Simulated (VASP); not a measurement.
Write the native input for VASP 6.6.1 that does the following.

* Task: single point
* Functional: PBE
* Potentials or basis: VASP PAW PBE potentials, release 64 (Nb_sv, Sn_d, Se)
* Cutoff: 500 eV
* k mesh: 2 × 2 × 3
* Occupations: gaussian, width 0.15 eV
* Spin: no spin polarisation
* Dipole correction: no
* Further INCAR settings: ALGO = Normal; EDIFF = 1e-06; NBANDS = 56

The structure of Nb2SnSe lies in POSCAR:

```
Nb2SnSe
1.0
    5.5649563262      0.0000000000      0.0000000000
    0.0000000000      5.5649563262      0.0000000000
    0.0000000000      0.0000000000      5.1621800740
Nb Sn Se
4 2 2
Direct
    0.0187221906      0.7539002404      0.0000000000
    0.9812778094      0.2460997596      0.0000000000
    0.2460997596      0.0187221906      0.5000000000
    0.7539002404      0.9812778094      0.5000000000
    0.0000000000      0.5000000000      0.5000000000
    0.5000000000      0.0000000000      0.0000000000
    0.5000000000      0.5000000000      0.0000000000
    0.5000000000      0.5000000000      0.5000000000
```

The cell was generated, and may not be a known phase.

The input as run:

INCAR

```
  PREC = Accurate
  ENCUT = 500
  EDIFF = 1E-6
  ISMEAR = 0
  SIGMA = 0.15
  LREAL = F
  LASPH = T
  NELM = 120
  ALGO = Normal
  ISIF = 2
  LWAVE = F
  LCHARG = F
  GGA = PE
  NBANDS = 56
  GGA_COMPAT = F
```

KPOINTS

```
Automatic mesh
0
Gamma
  2 2 3
```

Potentials or basis: VASP PAW PBE potentials, release 64 (Nb_sv, Sn_d, Se).

Run with:

```bash
$ cat potpaw_PBE.64/Nb_sv/POTCAR potpaw_PBE.64/Sn_d/POTCAR potpaw_PBE.64/Se/POTCAR > POTCAR
$ mpirun -np 1 vasp_std > vasp.out
```

It gave:

| Property | Result |
| --- | --- |
| Pressure | -0.1 GPa |
| Largest force | 0.080 eV/Å |
| Band gap on the k mesh | zero (bands 46 and 47 overlap by 0.27 eV) |

Caveat: the k points lie up to 0.56 Å⁻¹ apart; spin-orbit coupling is left out, which moves the levels of the heavy elements.

Wall time 63 s on 1 thread of Intel Xeon 8481C, on a shared host, peak memory 0.26 GiB.
